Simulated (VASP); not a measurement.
# InSb (F-43m) in VASP: a series of runs, part 2 of 2

VASP 6.6.1. The steps go on from the part before.

### Step 3. Vibrations by perturbation theory, PBEsol

Contents of INCAR:

```
ALGO = Fast
EDIFF = 1E-8
ENCUT = 520
GGA = PS
IBRION = 8
ISIF = 2
ISMEAR = -1
LASPH = T
LCHARG = F
LREAL = F
LWAVE = F
NELM = 80
NSW = 1
PREC = Accurate
SIGMA = 0.15
```

Contents of KPOINTS:

```
k-points
0
Gamma
  12 12 12
```

Contents of POSCAR:

```
InSb
1.0
    0.0000000000      3.1443319676      3.1443319676
    3.1443319676      0.0000000000      3.1443319676
    3.1443319676      3.1443319676      0.0000000000
In Sb
1 1
Direct
    0.0000000000      0.0000000000      0.0000000000
    0.7500000000      0.7500000000      0.7500000000
```

Potentials or basis: VASP PAW PBE potentials, release 64 (In_d, Sb).

Run with:

```bash
$ cat potpaw_PBE.64/In_d/POTCAR potpaw_PBE.64/Sb/POTCAR > POTCAR
$ mpirun -np 1 vasp_std > vasp.out
```

OUTCAR:

```text
EDIFF = 1E-8
   ENCUT = 520
   GGA = PS
   IBRION = 8
   ISIF = 2
   ISMEAR = -1
   LASPH = T
   LREAL = F
   NELM = 80
   NSW = 1
   PREC = Accurate

 ion  position               nearest neighbor table
   1  0.000  0.000  0.000-   2 2.72   2 2.72   2 2.72   2 2.72
   2  0.750  0.750  0.750-   1 2.72   1 2.72   1 2.72   1 2.72

  LATTYP: Found a face centered cubic cell.
 ALAT       =     6.2886639352

  Lattice vectors:

 A1 = (   0.0000000000,   3.1443319676,   3.1443319676)
 A2 = (   3.1443319676,   0.0000000000,   3.1443319676)
 A3 = (   3.1443319676,   3.1443319676,   0.0000000000)

Analysis of symmetry for initial positions (statically):
=====================================================================
 Subroutine PRICEL returns:
 Original cell was already a primitive cell.

 Routine SETGRP: Setting up the symmetry group for a
 face centered cubic supercell.

 Subroutine GETGRP returns: Found 24 space group operations
[... 611 lines left out ...]

 INTERNAL STRAIN TENSOR  FOR ION    2  DIRECTION 1   (eV/Angst):
 -----------------------------------------------------------------------------
    -0.00394  0.00000  0.00000
     0.00000  0.00351 11.11733
     0.00000 11.11733  0.00351

 INTERNAL STRAIN TENSOR FOR ION    2 for displacements in x,y,z  (eV/Angst):
          X           Y           Z          XY          YZ          ZX
  --------------------------------------------------------------------------------
  x    -0.00000    -0.00000    -0.00000     0.00000    11.11733     0.00000
  y    -0.00000    -0.00000    -0.00000     0.00000     0.00000    11.11733
  z    -0.00000    -0.00000    -0.00000    11.11733     0.00000     0.00000

 SECOND DERIVATIVES (NOT SYMMETRIZED)
 ------------------------------------
               1X          1Y          1Z          2X          2Y          2Z
  1X    -8.672576    0.000000    0.000000    8.672576    0.000000    0.000000
  1Y     0.000000   -8.672576    0.000000    0.000000    8.672576    0.000000
  1Z     0.000000    0.000000   -8.672576    0.000000    0.000000    8.672576
  2X     8.683251    0.000000    0.000000   -8.683251    0.000000    0.000000
  2Y     0.000000    8.683251    0.000000    0.000000   -8.683251    0.000000
  2Z     0.000000    0.000000    8.683251    0.000000    0.000000   -8.683251

 Eigenvectors and eigenvalues of the dynamical matrix
 ----------------------------------------------------

   1 f  =    5.990886 THz    37.641847 2PiTHz  199.834450 cm-1    24.776303 meV
             X         Y         Z           dx          dy          dz
      0.000000  0.000000  0.000000     0.000000    0.717175    0.000000
      4.716498  4.716498  4.716498     0.000000   -0.696893    0.000000
[... 21 lines left out ...]
   6 f/i=    0.001842 THz     0.011571 2PiTHz    0.061429 cm-1     0.007616 meV
             X         Y         Z           dx          dy          dz
      0.000000  0.000000  0.000000     0.000000    0.000000   -0.696893
      4.716498  4.716498  4.716498     0.000000    0.000000   -0.717175

--------------------------------------------------------------------------------------------------------

 ELASTIC MODULI CONTR FROM IONIC RELAXATION (kBar)
 Direction    XX          YY          ZZ          XY          YZ          ZX
 --------------------------------------------------------------------------------
 XX          -0.0000     -0.0000     -0.0000      0.0000      0.0000      0.0000
 YY          -0.0000     -0.0000     -0.0000      0.0000      0.0000      0.0000
 ZZ          -0.0000     -0.0000     -0.0000      0.0000      0.0000      0.0000
 XY           0.0000      0.0000      0.0000   -368.5547      0.0000     -0.0000
 YZ           0.0000      0.0000      0.0000      0.0000   -368.5547      0.0000
 ZX           0.0000      0.0000      0.0000     -0.0000      0.0000   -368.5547
 --------------------------------------------------------------------------------
```

stdout:

```text
POSCAR found type information on POSCAR InSb
 POSCAR found :  2 types and       2 ions
 scaLAPACK will be used
 -----------------------------------------------------------------------------
|                                                                             |
|                                                                             |
|     You enforced a specific xc type in the INCAR file but a different       |
|     I HOPE YOU KNOW WHAT YOU ARE DOING!                                     |
|                                                                             |
 -----------------------------------------------------------------------------

 LDA part: xc-table for (Slater+PW92), standard interpolation
 POSCAR, INCAR and KPOINTS ok, starting setup
 FFT: planning ... GRIDC
 FFT: planning ... GRID_SOFT
 FFT: planning ... GRID
 WAVECAR not read
 entering main loop
 Linear response reoptimize wavefunctions to high precision
 Linear response DOF=           2
 Linear response progress:
 first order change of Fermi-energy  -0.10777E-05
 force on displaced ion       1 direction 1 :  -8.673   0.000   0.000
 Linear response progress:
 first order change of Fermi-energy   0.16820E-03
 force on displaced ion       2 direction 1 :  -8.683   0.000   0.000
 Linear response finished
```

Run time: 17 min. Hardware: 1 thread of Oxide Virtual Turin-like, shared host; peak memory 0.62 GiB.

What came out:

| Property | Result |
| --- | --- |
| Highest phonon frequency at Γ, LO-TO splitting left out | 200 cm⁻¹ |

Phonon frequencies in cm⁻¹ (negative: imaginary):
| q point | frequencies |
| --- | --- |
| (0.000, 0.000, 0.000) | 0 0 0 200 200 200 |

Caveat: the cell stands under pressure or tension, which shifts response properties; spin-orbit coupling is left out, which moves the levels of the heavy elements.
